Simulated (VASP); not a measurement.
A run of VASP 6.6.1 is set up as follows.

File POSCAR:

```
H22CO12
1.0
    7.1334920000      0.0000000000      0.0000000000
    0.0000000000      7.1334920000      0.0000000000
    0.0000000000      0.0000000000      7.1334920000
O H C
12 22 1
Direct
    0.2224156136      0.9991179635      0.3733374903
    0.7755248061      0.3387401290      0.3754682840
    0.1781595886      0.7510767518      0.8164024015
    0.5865850834      0.1574404233      0.8968538831
    0.8881204325      0.4230606833      0.7473758995
    0.4919189648      0.5802347574      0.9476144362
    0.2523027992      0.2121962147      0.7045918044
    0.8049914404      0.8398551509      0.7890525426
    0.8752375414     -0.0177192320      0.1951078098
    0.0072054472      0.5762675559      0.1932153285
    0.4440181611      0.5812300624      0.5703517997
    0.6225422276      0.8081175391      0.4396163898
    0.3009325587      1.0338134535      0.2710313546
    0.1040444147      0.9606515294      0.3173901366
    0.8272666458      0.4543497070      0.3195069119
    0.6462052526      0.3505436047      0.3886175242
    0.1850005579      0.7003582537      0.6848539257
    0.0583024415      0.8211826690      0.8172855594
    0.6704850864      0.2462608776      0.8474951679
    0.4899704100      0.1445014588      0.8005335956
    0.8207200625      0.5342404533      0.7834171539
    0.8686068478      0.4068554363      0.6163461037
    0.3807532132      0.6514341083      0.9224374262
    0.4534385123      0.4506909099      0.9558151884
    0.1705616268      0.3198433530      0.7342406776
    0.1950657546      0.1430575656      0.6045145912
    0.7587027504      0.9477265833      0.8608967389
    0.7619269777      0.8614154190      0.6616254704
    0.8750272657      0.1110536046      0.2413684630
    0.7756649899     -0.0750263686      0.2637838523
   -0.0131212035      0.6902510019      0.1299363622
    0.0597323162      0.4835359737      0.1050397197
    0.4937133174      0.6126452514      0.6975966329
    0.4245606500      0.6727981191      0.3053062932
    0.4966571772      0.6924518875      0.4358734824
```

File INCAR.step1:

```
PREC     = Accurate       # precision mode
ENCUT    = 580            # plane-wave cutoff, eV
ISMEAR   = -1             # smearing method
SIGMA    = 0.02           # smearing width, eV
LREAL    = Auto         
LASPH    = True           # aspherical terms in the spheres
NELM     = 120            # most SCF steps
NBANDS   = 72             # bands
GGA      = PE             # functional
ALGO     = Normal         # electronic algorithm
EDIFF    = 1E-5           # SCF threshold, eV
LWAVE    = True           # write WAVECAR
LCHARG   = False          # write CHGCAR
GGA_COMPAT= False
```

INCAR.step2

```
PREC     = Accurate       # precision mode
ENCUT    = 580            # plane-wave cutoff, eV
EDIFF    = 1E-6           # SCF threshold, eV
ISMEAR   = -1             # smearing method
SIGMA    = 0.02           # smearing width, eV
LREAL    = Auto         
LASPH    = True           # aspherical terms in the spheres
NELM     = 120            # most SCF steps
ALGO     = Normal         # electronic algorithm
ISIF     = 2              # what is computed and relaxed
LWAVE    = False          # write WAVECAR
LCHARG   = False          # write CHGCAR
METAGGA  = R2SCAN         # meta-GGA
LMIXTAU  = True         
IVDW     = 12             # dispersion correction
VDW_S6   = 1.0          
VDW_S8   = 0.78981345   
VDW_A1   = 0.49484001   
VDW_A2   = 5.73083694   
NBANDS   = 72             # bands
ISTART   = 1            
GGA_COMPAT= False
```

File KPOINTS:

```
Automatic mesh
0
Gamma
  1 1 1
```

Potentials or basis: VASP PAW PBE potentials, release 64 (O, H, C).

Command:

```bash
$ cat potpaw_PBE.64/O/POTCAR potpaw_PBE.64/H/POTCAR potpaw_PBE.64/C/POTCAR > POTCAR
$ cp INCAR.step1 INCAR
$ mpirun -np 1 vasp_gam > vasp.out
$ cp INCAR.step2 INCAR
$ mpirun -np 1 vasp_gam > vasp.out
```

(1) What does it give for the pressure?

(2) Predict the band gap on the k mesh.

(3) Predict the largest force.

(4) Estimate the dispersion energy per atom.

Results:

(1) 0.2 GPa.

(2) 5.33 eV.

(3) 2.211 eV/Å.

(4) -0.017 eV.

Caveat: the k points lie up to 0.88 Å⁻¹ apart; the PAW data sets were made with another functional, which shifts forces and pressure a little.

Run time: the r2SCAN+D3(BJ) single point behind this (35 atoms in its input) took 2.8 min of wall time on one MPI rank of Intel Xeon 8481C. The host was shared with other jobs, which can slow a run.
